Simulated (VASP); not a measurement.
Runs of VASP 6.6.1 on PaS. The structure is that of space group Fm-3m (No. 225), or close to it. The cells are those of the table. 

```tsv
cell	k mesh	gap on the mesh (eV)	pressure (GPa)	moment (μB)
a = 3.944 Å, angles 60.0°, 2 atoms	6 × 6 × 6	none	-9.6	0.48
a = 3.845 Å, angles 60.0°, 2 atoms	10 × 10 × 10	none	(a)	0.00
a = 3.797 Å, angles 60.0°, 2 atoms	10 × 10 × 10	none	6.7	0.00
a = 4.012 Å, angles 60.0°, 2 atoms	6 × 6 × 6	none	-14.5	0.49
a = 3.877 Å, angles 60.0°, 2 atoms	6 × 6 × 6	none	-3.2	0.44
a = 4.223 Å, angles 60.0°, 2 atoms	6 × 6 × 6	none	-21.8	(b)
a = 4.151 Å, angles 60.0°, 2 atoms	6 × 6 × 6	none	-20.2	0.70
a = 3.823 Å, angles 60.0°, 2 atoms	10 × 10 × 10	none	3.0	0.00
```

Alike in all rows: task single point; level PBEsol; potentials or basis VASP PAW PBE potentials, release 64 (Pa, S); spin collinear; cutoff (eV) 500; smearing gaussian 0.05 eV.

Estimate the missing entries.

(a) 0.2; (b) 0.77.

Caveats: the PAW data sets were made with another functional, which shifts forces and pressure a little; spin-orbit coupling is left out, which moves the levels of the heavy elements; the cell stands under tension (at least some runs); a moment this small can come from the mesh or the smearing (at least some runs); the cell stands under pressure (at least some runs).

A k mesh can miss the band edges, and the runs leave out spin-orbit coupling on Pa.

A gap of «none» marks levels without a gap at the run's occupations.

Time and hardware: 8 timed runs behind this (PBEsol single point; inputs of 2 atoms) needed 59 s to 2.1 min of wall time each (median 76 s), on one MPI rank of Intel Xeon 8259CL. Launch command: `mpirun -np 1 vasp_std > vasp.out`. The hosts were shared with other jobs.
